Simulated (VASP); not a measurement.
# LiBe16 (a cell with a defect) in VASP: single point with PBE

Aim: the single point of LiBe16 (a cell with a defect) with PBE.

All numbers are computed with VASP 6.6.1; they aren't measurements. Logs are shortened: lines on timing, memory, paths and dates and some standing lists are left out, and cuts for length are marked.

## 1. The cell of the first run

The cell holds a defect, 17 atoms: a = 4.580 Å, b = 3.966 Å, c = 7.177 Å, α = 90.00°, β = 90.00°, γ = 90.00°.

## 2. Single point, PBE

File INCAR:

```
SYSTEM = LiBe16
PREC = Accurate
ENCUT = 520
EDIFF = 1E-6
ISMEAR = 0
SIGMA = 0.1
LREAL = Auto
LASPH = .True.
NELM = 60
ALGO = Normal
ISIF = 2
LWAVE = .False.
LCHARG = .False.
GGA = PE
NBANDS = 32
```

File KPOINTS:

```
Automatic mesh
0
Gamma
  4 4 3
  0 0 0
```

File POSCAR:

```
LiBe16
1.0
   -2.2900000000     -3.9663960000      0.0000000000
    3.4350000000     -1.9831980000      0.0000000000
    0.0000000000      0.0000000000      7.1768600000
Be Li
16 1
Direct
    0.7525742990      0.5001025166      0.0300699749
    0.5055520607      0.3442713883      0.2620269867
    0.7564664602      0.4593951074      0.5301682073
    0.5273421160      0.3920301152      0.7943158986
    0.5017942151     -0.0096216150     -0.0084708354
    0.2546620416      0.8468541704      0.2429664226
    0.5388872800     -0.0251706343      0.4647715017
    0.2281232308      0.7653400869      0.7728290645
    0.2456059103      0.4867666767      0.0210756515
   -0.0014865280      0.3433041778      0.2727680350
    0.2727109242      0.5678739495      0.4909003380
   -0.0391160461      0.3597339896      0.7999000956
   -0.0051785155     -0.0108753422      0.0019494598
    0.7475582770      0.8338324466      0.2343503984
   -0.0268479053     -0.0588345570      0.4698213425
    0.7440593719      0.8743720412      0.7342022834
    0.2494230217      0.1672130188      0.6324058154
```

Potentials or basis: VASP PAW PBE potentials, release 64 (Be, Li_sv).

Launch:

```sh
$ cat potpaw_PBE.64/Be/POTCAR potpaw_PBE.64/Li_sv/POTCAR > POTCAR
$ mpirun -np 1 vasp_std > vasp.out
```

OUTCAR:

```text
SYSTEM = LiBe16
   PREC = Accurate
   ENCUT = 520
   EDIFF = 1E-6
   ISMEAR = 0
   LREAL = Auto
   LASPH = .True.
   NELM = 60
   ISIF = 2
   GGA = PE

 ion  position               nearest neighbor table
   1  0.753  0.500  0.030-  14 1.98  12 1.99   4 2.03   2 2.11  10 2.17  13 2.24   9 2.26   5 2.28
                            13 2.32   9 2.32   5 2.34
   2  0.506  0.344  0.262-   7 2.07   1 2.11  11 2.15   9 2.17  14 2.24  10 2.26   6 2.29   3 2.29
                             6 2.30  14 2.32  10 2.32
   3  0.756  0.459  0.530-   4 2.18  12 2.19  15 2.20  10 2.20  16 2.20   7 2.22  11 2.27   2 2.29
                             7 2.32  15 2.32
   4  0.527  0.392  0.794-  17 1.94  12 1.99   8 2.02   1 2.03   9 2.11   5 2.13   3 2.18  16 2.20
                            16 2.32
   5  0.502  0.990  0.992-   4 2.13  14 2.17   8 2.20  16 2.20   6 2.20  13 2.26   1 2.28   9 2.30
                            13 2.32   9 2.33   1 2.34
   6  0.255  0.847  0.243-  11 2.10  15 2.11   7 2.12   9 2.14  13 2.17   5 2.20  14 2.26   2 2.29
                            10 2.30   2 2.30  14 2.32  10 2.33
   7  0.539  0.975  0.465-  17 1.95  14 1.99  15 1.99  11 2.03   2 2.07   6 2.12  16 2.19   3 2.22
                             3 2.32
   8  0.228  0.765  0.773-  17 1.89   4 2.02  12 2.03   9 2.10  13 2.15  11 2.18   5 2.20  16 2.28

   9  0.246  0.487  0.021-   8 2.10   4 2.11  12 2.12   6 2.14   2 2.17  10 2.21   1 2.26  13 2.29
                             5 2.30  13 2.30   1 2.32   5 2.33
  10  0.999  0.343  0.273-  15 2.13   1 2.17  11 2.20   3 2.20   9 2.21   2 2.26  14 2.28   6 2.30
                             2 2.32   6 2.33  14 2.34
  11  0.273  0.568  0.491-  17 1.89  15 2.02   7 2.03   6 2.10   2 2.15   8 2.18  10 2.20   3 2.27

  12  0.961  0.360  0.800-  17 1.94   1 1.99   4 1.99   8 2.03  13 2.07   9 2.12   3 2.19  16 2.22
                            16 2.32
  13  0.995  0.989  0.002-  12 2.07  14 2.11   8 2.15   6 2.17   1 2.24   5 2.26  16 2.28   9 2.29
                             9 2.30   1 2.32   5 2.32
  14  0.748  0.834  0.234-   1 1.98   7 1.99  15 2.03  13 2.11   5 2.17   2 2.24   6 2.26  10 2.28
                             2 2.32   6 2.32  10 2.34
  15  0.973  0.941  0.470-  17 1.94   7 1.99  11 2.02  14 2.03   6 2.11  10 2.13  16 2.18   3 2.20
                             3 2.32
  16  0.744  0.874  0.734-  15 2.18   7 2.19   4 2.20   5 2.20   3 2.20  12 2.22   8 2.28  13 2.28
                            12 2.32   4 2.32
  17  0.249  0.167  0.632-   8 1.89  11 1.89   4 1.94  15 1.94  12 1.94   7 1.95

  LATTYP: Found a simple orthorhombic cell.
 ALAT       =     3.9663962620
 B/A-ratio  =     1.1547004875
 C/A-ratio  =     1.8094157835

  Lattice vectors:

 A1 = (  -3.4350000000,   1.9831980000,   0.0000000000)
 A2 = (  -2.2900000000,  -3.9663960000,   0.0000000000)
 A3 = (   0.0000000000,   0.0000000000,   7.1768600000)

Analysis of symmetry for initial positions (statically):
=====================================================================
 Subroutine PRICEL returns:
 Original cell was already a primitive cell.

 Routine SETGRP: Setting up the symmetry group for a
 simple orthorhombic supercell.

 Subroutine GETGRP returns: Found  1 space group operations
 (whereof  1 operations were pure point group operations)
 out of a pool of  8 trial point group operations.

The static configuration has the point symmetry C_1 .

Analysis of symmetry for dynamics (positions and initial velocities):
=====================================================================
 Subroutine PRICEL returns:
 Original cell was already a primitive cell.

 Routine SETGRP: Setting up the symmetry group for a
 simple orthorhombic supercell.

 Subroutine GETGRP returns: Found  1 space group operations
 (whereof  1 operations were pure point group operations)
 out of a pool of  8 trial point group operations.

The dynamic configuration has the point symmetry C_1 .

 Subroutine INISYM returns: Found  1 space group operations
 (whereof  1 operations are pure point group operations),
 and found     1 'primitive' translations

----------------------------------------------------------------------------------------

                                     Primitive cell

  volume of cell :     130.3755

  direct lattice vectors                    reciprocal lattice vectors
    -2.290000000 -3.966396000  0.000000000    -0.109170306 -0.189088533  0.000000000
     3.435000000 -1.983198000  0.000000000     0.218340611 -0.126059022  0.000000000
     0.000000000  0.000000000  7.176860000     0.000000000  0.000000000  0.139336702

[... 51 lines left out ...]

  Cartesian coordinates                     Fractional coordinates (reciprocal lattice)
    -0.027292576 -0.047272133  0.000000000     0.250000000  0.000000000  0.000000000
     0.054585153 -0.031514755  0.000000000     0.000000000  0.250000000  0.000000000
     0.000000000  0.000000000  0.046445567     0.000000000  0.000000000  0.333333333

  Length of vectors
     0.054585156  0.063029507  0.046445567

  Shift w.r.t. Gamma in fractional coordinates (k-lattice)
     0.000000000  0.000000000  0.000000000

 Subroutine IBZKPT returns following result:
 ===========================================

 Found     26 irreducible k-points:

 Following reciprocal coordinates:
            Coordinates               Weight
  0.000000  0.000000  0.000000      1.000000
  0.250000  0.000000  0.000000      2.000000
  0.500000  0.000000  0.000000      1.000000
  0.000000  0.250000  0.000000      2.000000
  0.250000  0.250000  0.000000      2.000000
 -0.250000  0.250000  0.000000      2.000000
[... 16 lines left out ...]
  0.000000  0.500000  0.333333      2.000000
  0.250000  0.500000  0.333333      2.000000
 [... further k-points ...]
   k-points           NKPTS =     26   k-points in BZ     NKDIM =     26   number of bands    NBANDS=     32
   number of dos      NEDOS =    301   number of ions     NIONS =     17
   total plane-waves  NPLWV =  58320
   dimension x,y,z NGX =    36 NGY =   30 NGZ =   54
   dimension x,y,z NGXF=    72 NGYF=   60 NGZF=  108
   ions per type =              16   1
   NGX,Y,Z   is equivalent  to a cutoff of  13.07, 12.57, 12.51 a.u.
   NGXF,Y,Z  is equivalent  to a cutoff of  26.13, 25.15, 25.02 a.u.
 SYSTEM =  LiBe16
   PREC   = accura    normal or accurate (medium, high low for compatibility)
   ISTART =      0    job   : 0-new  1-cont  2-samecut
   ICHARG =      2    charge: 1-file 2-atom 10-const
   ISPIN  =      1    spin polarized calculation?
   LNONCOLLINEAR =      F non collinear calculations
   LSORBIT =      F    spin-orbit coupling
   LASPH  =      T    aspherical Exc in radial PAW
   ENCUT  =  520.0 eV  38.22 Ry    6.18 a.u.   8.52  7.37 13.34*2*pi/ulx,y,z
   NELM   =     60;   NELMIN=  2; NELMDL= -5     # of ELM steps
   EDIFF  = 0.1E-05   stopping-criterion for ELM
   LREAL  =      T    real-space projection
   EDIFFG = 0.1E-04   stopping-criterion for IOM
   NSW    =      0    number of steps for IOM
   IBRION =     -1    ionic relax: 0-MD 1-quasi-New 2-CG
   NFREE  =      0    steps in history (QN), initial steepest desc. (CG)
   ISIF   =      2    stress and relaxation
   ISYM   =      2    0-nonsym 1-usesym 2-fastsym
   POTIM  = 0.5000    time-step for ionic-motion
   TEBEG  =    0.0;   TEEND  =   0.0 temperature during run
   PSTRESS=    0.0 pullay stress
   NELECT =      35.0000    total number of electrons
   NUPDOWN=      -1.0000    fix difference up-down
   EMIN   =  10.00;   EMAX   =-10.00  energy-range for DOS
   EFERMI =   0.00;   METHOD = LEGACY
   ISMEAR =     0;   SIGMA  =   0.10  broadening in eV -4-tet -1-fermi 0-gaus
   EFERMI_NEDOS =   21; number of points for ismear=-14 and -15
   IALGO  =     38    algorithm
   IMIX   =      4    mixing-type and parameters
     AMIX     =   0.40;   BMIX     =  1.00
     AMIX_MAG =   1.60;   BMIX_MAG =  1.00
  volume/ion in A,a.u.               =       7.67        51.75
  Fermi-wavevector in a.u.,A,eV,Ry     =   1.056085  1.995711 15.174786  1.115315
  Thomas-Fermi vector in A             =   2.191307
   LORBIT       =      0    0 simple, 1 ext, 2 COOP (PROOUT), +10 PAW based schemes
   GGA     = PE    functional components
   LHFCALC =     F    Hartree Fock is set to
   AEXX    =    0.0000 exact exchange contribution
   IVDW    =     0    specifies the selected vdW correction
   LEPSILON=     F    determine dielectric tensor
   LRPA    =     F    only Hartree local field effects (RPA)
 non-spin polarized calculation
 Gauss-broadening in eV      SIGMA  =   0.10
  energy-cutoff  :      520.00
  volume of cell :      130.38
 maximum number of plane-waves:      3529
 NGX is ok and might be reduce to    36

 number of electron      35.0000000 magnetization

 Free energy of the ion-electron system (eV)
  ---------------------------------------------------
  ext. energy  EPLUGINS =         0.00000000
  ---------------------------------------------------
  free energy    TOTEN  =       -56.75574193 eV

  energy without entropy =      -56.74585717  energy(sigma->0) =      -56.75079955

 E-fermi :   7.1782     XC(G=0): -10.6550

 val. band max:        7.1719382004   @ k =   0.5000   0.0000   0.3333
 cond. band min:       7.1901950593   @ k =   0.5000   0.0000   0.0000
 fundamental gap:      0.0182568588
 Fermi energy:         7.1781708725

 k-point     1 :       0.0000    0.0000    0.0000
  band No.  band energies     occupation
      1     -39.2362      2.00000
      2      -4.0828      2.00000
      3      -2.1860      2.00000
      4      -1.7152      2.00000
      5       0.9944      2.00000
      6       1.1574      2.00000
[... 757 lines left out ...]
     28      13.4901      0.00000
     29      13.5713      0.00000

 [... further k-points ...]

 [bands above 29 left out]

------------------------ aborting loop because EDIFF is reached ----------------------------------------

  FORCE on cell =-STRESS in cart. coord.  units (eV):
  Direction    XX          YY          ZZ          XY          YZ          ZX
  --------------------------------------------------------------------------------------
  -------------------------------------------------------------------------------------
  Total        7.6161235      7.3822658     16.3498082     -1.7378758      1.3033869      1.8101461
  in kB       93.5941137     90.7202501    200.9218738    -21.3566585     16.0172482     22.2447839
  external PRESSURE =     128.4120792 kB  Pullay stress =       0.0000000 kB

 VOLUME and BASIS-vectors are now :
 -----------------------------------------------------------------------------
  energy-cutoff  :      520.00
  volume of cell :      130.38
      direct lattice vectors                 reciprocal lattice vectors
    -2.290000000 -3.966396000  0.000000000    -0.109170306 -0.189088533  0.000000000
     3.435000000 -1.983198000  0.000000000     0.218340611 -0.126059022  0.000000000
     0.000000000  0.000000000  7.176860000     0.000000000  0.000000000  0.139336702

 POSITION                                       TOTAL-FORCE (eV/Angst)
 -----------------------------------------------------------------------------------
     -0.00554     -3.97681      0.21581        -0.003993      0.009771      0.000973
      0.02486     -2.68798      1.88053        -0.014104      0.005775     -0.013468
     -0.15429     -3.91152      3.80494        -0.018671      0.015910      0.004262
      0.13901     -2.86912      5.70069        -0.002872      0.000806      0.001293
      2.25284     -3.95443      7.11607         0.009668     -0.010370      0.025662
      2.32577     -2.68957      1.74374         0.033422     -0.014598      0.008733
[... 9 lines left out ...]
      1.29957     -4.68529      5.26927         0.018664     -0.017562     -0.004743
      0.00320     -1.32093      4.53869        -0.000870      0.002997     -0.001450
 -----------------------------------------------------------------------------------
    total drift:                               -0.001864      0.001547     -0.000937

  FREE ENERGIE OF THE ION-ELECTRON SYSTEM (eV)
  ---------------------------------------------------
  free  energy   TOTEN  =       -56.7557419308 eV

  energy  without entropy=      -56.7458571740  energy(sigma->0) =      -56.75079955
```

Wall time 2 min (1 thread of Intel Xeon 6975P-C (Granite Rapids), shared host); peak memory 0.25 GiB.

Results:

| Property | Result |
| --- | --- |
| Free energy | -56.7557 eV |
| Largest force | 0.048 eV/Å |
| Band gap on the k mesh | zero (an odd number of electrons rules out a gap without spin polarisation) |

Forces on the atoms (eV/Å):
```
Be  -0.004  0.010  0.001
Be  -0.014  0.006 -0.013
Be  -0.019  0.016  0.004
Be  -0.003  0.001  0.001
Be   0.010 -0.010  0.026
Be   0.033 -0.015  0.009
Be   0.015  0.046 -0.005
Be  -0.012 -0.021 -0.027
Be  -0.034  0.014 -0.008
Be  -0.009  0.010 -0.027
Be   0.013  0.020  0.027
Be  -0.013 -0.046  0.008
Be   0.013 -0.006  0.014
Be   0.004 -0.009  0.000
Be   0.002 -0.002 -0.002
Be   0.019 -0.018 -0.005
Li  -0.001  0.003 -0.001
```

Caveat: the k points lie up to 0.40 Å⁻¹ apart, too coarse for converged energies and pressures of a metal; the cutoff is under 1.25 times the usual one of these potentials, so pressure, stress and relaxed cells hold a basis-set (Pulay) error.
